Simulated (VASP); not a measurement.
# Al72AgO108 (a cell with a defect) in VASP: a series of runs, part 2 of 2

VASP 6.6.1. Earlier steps stand in the parts before.

**3. Single point, PBE**

INCAR reads:

```
PREC = Accurate ; ENCUT = 520
EDIFF = 1E-7 ; ISMEAR = -1
SIGMA = 0.01 ; LREAL = Auto
LASPH = True ; NELM = 60
ALGO = Normal ; ISIF = 2
LWAVE = False ; LCHARG = False
GGA = PE ; NELECT = 874.0
NBANDS = 534 ; LUSENCCL = False
```

KPOINTS reads:

```
Automatic mesh
0
Gamma
  1 1 1
```

POSCAR reads:

```
Al72AgO108
1.0
   -7.2118252900     12.4912478100      0.0000000000
  -14.4236505700      0.0000000000      0.0000000000
   -4.8078835200      2.7758328500      8.7484141900
Al O Ag
72 108 1
Direct
    0.1202161887      0.1149804963      0.4713453102
    0.0509000167      0.0477513033      0.2771533157
    0.2819855508      0.2827483392      0.2256560969
    0.2164376153      0.2149882552      0.0290810419
    0.1188634715      0.1163788975      0.9713448421
    0.0506790992      0.0472503687      0.7781905214
[... 173 lines left out ...]
    0.9162989457      0.8147893078      0.8754737526
    0.5364922348      0.4523638949     -0.2302661895
```

Potentials or basis: VASP PAW PBE potentials, release 64 (Al, O, Ag).

On the command line:

```bash
> cat potpaw_PBE.64/Al/POTCAR potpaw_PBE.64/O/POTCAR potpaw_PBE.64/Ag/POTCAR > POTCAR
> mpirun -np 1 vasp_gam > vasp.out
```

OUTCAR:

```text
PREC = Accurate
   ENCUT = 520
   EDIFF = 1E-7
   ISMEAR = -1
   LREAL = Auto
   LASPH = True
   NELM = 60
   ISIF = 2
   GGA = PE
   NELECT = 874.0

 ion  position               nearest neighbor table
   1  0.120  0.115  0.471-  78 1.86  74 1.87  77 1.88 154 1.99  79 1.99 105 1.99   6 2.68  56 2.77
                            24 2.80   8 2.82  26 3.22   2 3.26  10 3.27
   2  0.051  0.048  0.277- 150 1.85 101 1.87  74 1.88  99 1.97 148 1.99  73 2.00   5 2.68  19 2.80
                            67 2.82  51 2.82  49 3.23  17 3.24   1 3.26
   3  0.282  0.283  0.226-  75 1.86  88 1.88 109 1.89  78 1.97  86 1.99 113 2.01   8 2.66  10 2.79
                            26 2.82  34 2.88  28 3.22   4 3.25  12 3.31  37 3.31
   4  0.216  0.215  0.029-  73 1.86  76 1.87  75 1.88 119 1.96  92 2.00  84 2.00   7 2.67  29 2.82
                             5 2.82  13 2.83  51 3.22  19 3.24   3 3.25
   5  0.119  0.116  0.971-  84 1.86  83 1.86  80 1.87  73 1.98  99 1.99 148 1.99   2 2.68  20 2.80
                            52 2.82   4 2.82  30 3.24   6 3.26  14 3.26
   6  0.051  0.047  0.778- 107 1.86  80 1.87 156 1.88 154 1.99  79 1.99 105 1.99   1 2.68  55 2.79
                            23 2.80  71 2.81  21 3.22  53 3.25   5 3.26
[... 475 lines left out ...]
      4     -12.5831      2.00000
      5     -12.5690      2.00000
      6     -12.4707      2.00000
[... 441 lines left out ...]
    448      14.2634      0.00000
    449      14.3646      0.00000
 [bands above 449 left out]

------------------------ aborting loop because EDIFF is reached ----------------------------------------

  FORCE on cell =-STRESS in cart. coord.  units (eV):
  Direction    XX          YY          ZZ          XY          YZ          ZX
  --------------------------------------------------------------------------------------
  -------------------------------------------------------------------------------------
  Total       12.8035634     16.7214729     19.5145239     -0.7094189     -5.8151103     -2.5980110
  in kB       13.0146078     16.9970973     19.8361868     -0.7211124     -5.9109623     -2.6408347
  external PRESSURE =      16.6159640 kB  Pullay stress =       0.0000000 kB

 VOLUME and BASIS-vectors are now :
 -----------------------------------------------------------------------------
  energy-cutoff  :      520.00
  volume of cell :     1576.20
      direct lattice vectors                 reciprocal lattice vectors
    -7.211825290 12.491247810  0.000000000     0.000000000  0.080056053 -0.025401429
   -14.423650570  0.000000000  0.000000000    -0.069330576 -0.040028027 -0.025401429
    -4.807883520  2.775832850  8.748414190     0.000000000  0.000000000  0.114306431

 POSITION                                       TOTAL-FORCE (eV/Angst)
 -----------------------------------------------------------------------------------
     -4.79159      2.81003      4.12352        -0.004490     -0.011297      0.002674
     -2.38835      1.40514      2.42465        -0.005579     -0.004080      0.016060
     -7.19682      4.14874      1.97413         0.023810      0.033828     -0.004550
     -4.80164      2.78430      0.25441         0.008144      0.004805      0.015069
     -7.20594      4.18104      8.49773         0.003363     -0.016928     -0.006771
     -4.78846      2.79317      6.80793        -0.022024     -0.025847      0.011509
[... 173 lines left out ...]
    -22.56960     13.87589      7.65901        -0.018473     -0.000181      0.000973
    -14.09462      8.83811      6.73395        -0.288158     -0.755319     -0.409199
 -----------------------------------------------------------------------------------
    total drift:                               -0.025845     -0.006678      0.032550

  FREE ENERGIE OF THE ION-ELECTRON SYSTEM (eV)
  ---------------------------------------------------
  free  energy   TOTEN  =     -1348.9635162514 eV

  energy  without entropy=    -1348.9635162514  energy(sigma->0) =    -1348.96351625
```

stdout:

```text
Offloading initialized ...    1 GPUs detected
 POSCAR found type information on POSCAR AlO Ag
 POSCAR found :  3 types and     181 ions
 scaLAPACK will be used selectively (only on CPU)
 LDA part: xc-table for (Slater+PW92), standard interpolation
 POSCAR, INCAR and KPOINTS ok, starting setup
 FFT: planning ... GRIDC
 FFT: planning ... GRID_SOFT
 FFT: planning ... GRID
 WAVECAR not read
 entering main loop
 the old and the new charge density differ
 old charge density:   875.00000 new  874.00001
    0.752E+01
```

It took 5.1 min on 1 × NVIDIA H100 80GB with 1 thread of AMD EPYC 7R13 (Zen 3), shared host; peak memory 2.2 GiB.

Results:

```yaml
Free_energy: -1348.9635 eV
Largest_force: 0.906 eV/Å
```

Caveat: the k points lie up to 0.72 Å⁻¹ apart; the cell carries a net charge on a neutralising background, which shifts energy and pressure; the cell is charged against a uniform background, so pressure and absolute levels hang on convention.

**4. Single point, PBE**

INCAR reads:

```
ALGO = Normal
EDIFF = 1E-7
ENCUT = 520
GGA = PE
ISIF = 2
ISMEAR = -1
LASPH = True
LCHARG = False
LREAL = Auto
LUSENCCL = False
LWAVE = False
NBANDS = 534
NELECT = 874.0
NELM = 80
PREC = Accurate
SIGMA = 0.01
```

KPOINTS reads:

```
k-points
0
Gamma
  1 1 1
```

POSCAR reads:

```
Al72AgO108
1.0
   -7.2118252900     12.4912478100      0.0000000000
  -14.4236505700      0.0000000000      0.0000000000
   -4.8078835200      2.7758328500      8.7484141900
Al O Ag
72 108 1
Direct
    0.1182754378      0.1161362641      0.4727299040
    0.0496465357      0.0484761392      0.2786604460
    0.2831421298      0.2822932495      0.2257471991
    0.2158885009      0.2142650981      0.0302609129
    0.1172856778      0.1166749469      0.9726376478
    0.0490665033      0.0486024001      0.7792904922
[... 173 lines left out ...]
    0.9164237961      0.8150130816      0.8751093437
    0.5079378549      0.4799554864     -0.2553246739
```

On the command line:

```bash
> cat potpaw_PBE.64/Al/POTCAR potpaw_PBE.64/O/POTCAR potpaw_PBE.64/Ag/POTCAR > POTCAR
> mpirun -np 1 vasp_gam > vasp.out
```

It took 4.7 min on 1 × NVIDIA H100 80GB with 1 thread of AMD EPYC 7R13 (Zen 3), shared host; peak memory 2.2 GiB.

It converged, with:

```
Free energy   : -1349.3222 eV
Largest force : 0.016 eV/Å
```

Levels at points of the mesh, in eV from the Fermi level:
```
           k point  band 433  band 434  band 435  band 436  band 437  band 438  band 439  band 440  band 441  band 442
(0.00, 0.00, 0.00)     -1.80     -1.78     -1.76     -0.41     -0.30      3.72      4.82      5.35      5.79      5.88
```

Caveat: the k points lie up to 0.72 Å⁻¹ apart; the cell carries a net charge on a neutralising background, which shifts energy and pressure; the cell is charged against a uniform background, so pressure and absolute levels hang on convention.
